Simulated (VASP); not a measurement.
Runs of VASP 6.6.1 on Hf. The structure is that of space group Im-3m (No. 229), or close to it. The cells are those of the table. This isn't the form of Hf at room conditions, which is hcp.

```csv
task,cell,k mesh,gap on the mesh (eV),pressure (GPa)
relaxation of cell and atoms,"relaxed to 100 GPa from a = 2.666 Å, angles 109.5°, 1 atom",18 × 18 × 18,none,100.0
relaxation of cell and atoms,"relaxed to 100 GPa from a = 2.607 Å, angles 109.5°, 1 atom",18 × 18 × 18,none,100.0
relaxation of cell and atoms,"relaxed to 75 GPa from a = 2.666 Å, angles 109.5°, 1 atom",18 × 18 × 18,none,75.0
relaxation of cell and atoms,"relaxed to 75 GPa from a = 2.742 Å, angles 109.5°, 1 atom",18 × 18 × 18,none,75.0
single point,"a = 2.751 Å, angles 109.5°, 1 atom",8 × 8 × 8,none,49.4
single point,"a = 2.742 Å, angles 109.5°, 1 atom",18 × 18 × 18,none,49.9
single point,"a = 3.023 Å, angles 109.5°, 1 atom",18 × 18 × 18,none,(b)
single point,"a = 2.666 Å, angles 109.5°, 1 atom",18 × 18 × 18,none,74.6
relaxation of cell and atoms,"relaxed to 30 GPa from a = 2.822 Å, angles 109.5°, 1 atom",18 × 18 × 18,none,30.0
relaxation of cell and atoms,"relaxed to 50 GPa from a = 2.751 Å, angles 109.5°, 1 atom",18 × 18 × 18,none,50.0
single point,"a = 2.927 Å, angles 109.5°, 1 atom",18 × 18 × 18,none,(a)
```

Alike in all rows: level PBEsol; potentials or basis VASP PAW PBE potentials, release 64 (Hf_pv); no spin polarisation; cutoff (eV) 500; smearing gaussian 0.1 eV.

**Question.** Fill in the values left out.

**Answer.** (a) 11.8; (b) -0.2.

Caveats: the PAW data sets were made with another functional, which shifts forces and pressure a little; spin-orbit coupling is left out, which moves the levels of the heavy elements; the cell is relaxed towards a set pressure, so the run minimises the enthalpy, not the energy (at least some runs); the cell stands under pressure (at least some runs).

A k mesh can miss the band edges, and the runs leave out spin-orbit coupling on Hf.

A gap of «none» marks levels without a gap at the run's occupations.

Wall time of the runs: PBEsol single point (5 runs), 3.8 to 20 s each; PBEsol cell relaxation (6 runs), 27 to 59 s each. They ran on one MPI rank of various Intel Xeon processors. Launch command: `mpirun -np 1 vasp_std > vasp.out`. Each time covers all that its run computed. The hosts were shared, so the times are rough.
